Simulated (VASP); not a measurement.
Wanted: the native input for a VASP 6.6.1 run.

| Quantity | Value |
| --- | --- |
| Task | relaxation of cell and atoms |
| Functional | PBE |
| Potentials or basis | VASP PAW PBE potentials, release 64 (Ba_sv, H) |
| Cutoff | 500 eV |
| k mesh | 6 × 6 × 6 |
| Occupations | gaussian, width 0.1 eV |
| Spin | no spin polarisation |
| Target pressure | 45 GPa |
| Dipole correction | no |
| Further INCAR settings | ALGO = Normal; EDIFF = 1e-07; IBRION = 2; EDIFFG = -0.05; NSW = 80; ISIF = 3 |

The structure of BaH2 lies in POSCAR:

```
BaH2
1.0
    3.3648000000      0.0000000000      0.0000000000
   -1.6824000000      2.9140022800      0.0000000000
    0.0000000000      0.0000000000      2.9727000000
Ba H
1 2
Direct
    0.0000000000      0.0000000000      0.0000000000
    0.3333333300      0.6666666700      0.5000000000
    0.6666666700      0.3333333300      0.5000000000
```

The input as run:

INCAR

```
PREC = Accurate
ENCUT = 500
EDIFF = 1E-7
ISMEAR = 0
SIGMA = 0.1
LREAL = F
LASPH = T
NELM = 120
ALGO = Normal
ISIF = 3
LWAVE = F
LCHARG = F
GGA = PE
IBRION = 2
NSW = 80
EDIFFG = -0.05
PSTRESS = 450.0
GGA_COMPAT = F
NELMIN = 4
```

KPOINTS

```
Automatic mesh
0
Gamma
  6 6 6
```

Potentials or basis: VASP PAW PBE potentials, release 64 (Ba_sv, H).

The run is started by

```console
$ cat potpaw_PBE.64/Ba_sv/POTCAR potpaw_PBE.64/H/POTCAR > POTCAR
$ mpirun -np 1 vasp_std > vasp.out
```

Results of the run:

```yaml
Relaxed_volume: 9.61 Å³/atom
Relaxed_cell: a = 3.325 Å, b = 3.325 Å, c = 3.011 Å, α = 90.00°, β = 90.00°, γ = 120.00°
Space_group_after_relaxing_to_0.1_Å: P6/mmm (No. 191)
Energy_change_on_relaxing_the_run_minimises_the_enthalpy: +26.3 meV/atom
Ionic_steps: 3
Pressure_after_relaxing: 45.1 GPa
Band_gap_on_the_k_mesh: zero (bands 6 and 7 overlap by 1.76 eV)
```

Caveat: the cell is relaxed towards a set pressure, so the run minimises the enthalpy, not the energy; spin-orbit coupling is left out, which moves the levels of the heavy elements.

Run time: 39 s on 1 thread of Intel(R) Xeon(R) Processor (Emerald Rapids), on a shared host, peak memory 0.16 GiB.
